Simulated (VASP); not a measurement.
Set up this calculation in VASP 6.6.1, as the native input.

```
Task                   : single point
Functional             : revPBE
Potentials or basis    : VASP PAW PBE potentials, release 64 (Ni, Mo_sv, Pd, Ir, W_sv)
Cutoff                 : 520 eV
k mesh                 : 8 × 8 × 2
Occupations            : fermi-dirac, width 0.05 eV
Spin                   : collinear spin, ferromagnetic start
Starting moments       : [1.0, 1.0, 1.0, 1.0, 0.0, 0.0, 0.6, 0.6, 0.0, 0.0] μB
Dipole correction      : no
Further INCAR settings : ALGO = Fast; EDIFF = 1e-07; NBANDS = 72
```

The structure of NiMoIrPdW lies in POSCAR:

```
NiMoIrPdW
1.0
    2.7704600000      0.0000000000      0.0000000000
   -1.3852300000      2.3992800000      0.0000000000
    0.0000000000      0.0000000000     21.8812200000
Ni Mo Pd Ir W
2 2 2 2 2
Direct
    0.3333300000      0.6666700000      0.0443300000
    0.6666700000      0.3333300000      0.9556200000
    0.6666700000      0.3333300000      0.3427000000
    0.6666700000      0.3333300000      0.7632000000
    0.3333300000      0.6666700000      0.4476800000
    0.3333300000      0.6666700000      0.6572300000
    0.3333300000      0.6666700000      0.2398800000
    0.3333300000      0.6666700000      0.8605000000
    0.6666700000      0.3333300000      0.1364600000
    0.6666700000      0.3333300000      0.5524000000
```

The input as run:

INCAR

```
SYSTEM = NiMoIrPdW
ALGO = Fast ; EDIFF = 1E-7
ENCUT = 520 ; GGA = RE
ISIF = 2 ; ISMEAR = -1
ISPIN = 2 ; KPAR = 4
LASPH = .TRUE. ; LCHARG = .FALSE.
LMAXMIX = 4 ; LORBIT = 11
LREAL = .FALSE. ; LWAVE = .FALSE.
MAGMOM = 1 1 1 1 0 0 0.6 0.6 0 0 ; NBANDS = 72
NELM = 150 ; PREC = Accurate
SIGMA = 0.05
```

KPOINTS

```
k-points
0
G
  8 8 2
  0 0 0
```

Potentials or basis: VASP PAW PBE potentials, release 64 (Ni, Mo_sv, Pd, Ir, W_sv).

Run with:

```console
$ cat potpaw_PBE.64/Ni/POTCAR potpaw_PBE.64/Mo_sv/POTCAR potpaw_PBE.64/Pd/POTCAR potpaw_PBE.64/Ir/POTCAR potpaw_PBE.64/W_sv/POTCAR > POTCAR
$ mpirun -np 4 vasp_std > vasp.out
```

Results of the run:

```json
{"Pressure": "3.3 GPa", "Largest force": "0.165 eV/Å", "Band gap on the k mesh": "zero (filled and empty bands overlap)", "Net moment": "0.00 μB per cell", "Valence electrons inside the program's atomic spheres": "Ni 9.25, 9.15; Mo 12.45, 12.50; Pd 9.62, 9.61; Ir 8.40, 8.36; W 12.08, 12.00"}
```

Caveat: the cell stands under pressure; the moments typed at the start vanished in this run; the PAW data sets were made with another functional, which shifts forces and pressure a little; spin-orbit coupling is left out, which moves the levels of the heavy elements.

Wall time 16 min on 4 MPI ranks on AMD EPYC 7R13 Processor (Zen 3), on a shared host, peak memory 0.87 GiB a rank.
